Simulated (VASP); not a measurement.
## BAs: single point with PBE+D3(BJ)

The system is BAs, a slab with vacuum.

```
B As
1.0
     3.31773    0.00000    0.00000
    -1.65886    2.87324    0.00000
     0.00000    0.00000   22.78000
B As
1 1
Direct
  0.33333 0.66667 0.32297
  0.66667 0.33333 0.32284
```

| Item | Value |
| --- | --- |
| Program | VASP 6.6.1 |
| Task | single point |
| Functional | PBE |
| Dispersion | D3(BJ) |
| Potentials or basis | VASP PAW PBE potentials, release 64 (B, As) |
| Cutoff | 420 eV |
| k mesh | 12 × 12 × 1 |
| Occupations | gaussian, width 0.04 eV |
| Spin | no spin polarisation |

| Property | Result |
| --- | --- |
| Band gap on the k mesh | 0.70 eV |
| Dispersion energy per atom | -0.136 eV |

Forces in eV/Å, atoms in the order of the input:
```
B    0.000  0.000 -0.003
As   0.000  0.000  0.003
```

Levels at points of the mesh, in eV from the valence-band top:
| k point | band 1 | band 2 | band 3 | band 4 | band 5 | band 6 | band 7 | band 8 | band 9 |
| --- | --- | --- | --- | --- | --- | --- | --- | --- | --- |
| (0.00, 0.00, 0.00) | -14.14 | -4.18 | -1.48 | -1.48 | 3.52 | 4.50 | 4.55 | 4.90 | 5.02 |
| (0.50, 0.00, 0.00) | -11.57 | -8.44 | -3.67 | -1.13 | 1.42 | 2.73 | 7.53 | 8.14 | 8.63 |

Wall time 44 s on 1 thread of Intel(R) Xeon(R) Platinum 8259CL CPU @ 2.50GHz (Skylake/Cascade Lake) (shared host), peak memory 0.28 GiB.

Caveat: semilocal functionals underestimate gaps, and a narrow one can read as zero.
